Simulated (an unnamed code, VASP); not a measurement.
**HC12 in VASP and in the unnamed code**

```
C H
1.0
     4.88927    0.00000    0.00000
    -2.44463    6.77393    0.00000
     0.00000    0.00000   22.76841
C H
24 2
Direct
  0.40208 0.30416 0.17568
  0.40208 0.80416 0.17568
  0.90208 0.30416 0.17568
  0.90208 0.80416 0.17568
  0.16304 0.32608 0.20598
  0.16304 0.82608 0.20598
  0.66304 0.32608 0.20598
  0.66304 0.82608 0.20598
  0.18464 0.36928 0.26663
  0.18464 0.86928 0.26663
  0.68464 0.36928 0.26663
  0.68464 0.86928 0.26663
  0.44616 0.39233 0.29605
  0.44616 0.89233 0.29605
  0.94616 0.39233 0.29605
  0.94616 0.89233 0.29605
  0.47156 0.44313 0.35911
  0.47156 0.94313 0.35911
  0.97156 0.44313 0.35911
  0.97156 0.94313 0.35911
  0.23270 0.46540 0.38511
  0.23270 0.96540 0.38511
  0.73270 0.46540 0.38511
  0.73270 0.96540 0.38511
  0.23270 0.92028 0.44704
  0.23270 0.01053 0.44704
```

Alike in both runs: task single point; functional LDA; k mesh 6 × 4 × 1; occupations gaussian, width 0.05 eV; no spin polarisation.

|  | VASP | unnamed code |
| --- | --- | --- |
| version | VASP 6.6.1 | unnamed code |
| potentials or method | VASP PAW LDA potentials, release 64 (C, H), cutoff 520 eV | scalar-relativistic, plane waves, PAW |
| valence electrons in the cell | 98 | 98 |

The unnamed code gave:

| Property | Result |
| --- | --- |
| gap on the k mesh at the Fermi level (eV) | none |
| rms of the force components (eV/Å) | 1.722 |
| work function, face that differs most (eV) | 7.03 |

Task: Estimate VASP's values.

Result: gap on the k mesh at the Fermi level (eV): none; rms of the force components (eV/Å): 1.723; work function, face that differs most (eV): 7.03.

LDA's correlation is that of Perdew and Zunger in VASP and of Perdew and Wang (1992) in the unnamed code. Atom by atom the forces differ by 0.025 eV/Å (rms over components). A gap of «none» marks a metal or a gap that the smearing closes.

Cost of the runs:

- unnamed code: 88 s of wall time on 2 threads of an Arm Neoverse N1, started by `dft run input.yaml --threads 2 --pin off --max-ram 6144MiB --backend cpu --events-out ev --progress --plain --runs-dir out`.

Each run was timed once on a host shared with other jobs, which can slow it. A run may also have computed things that aren't shown. The unnamed code was a development build.
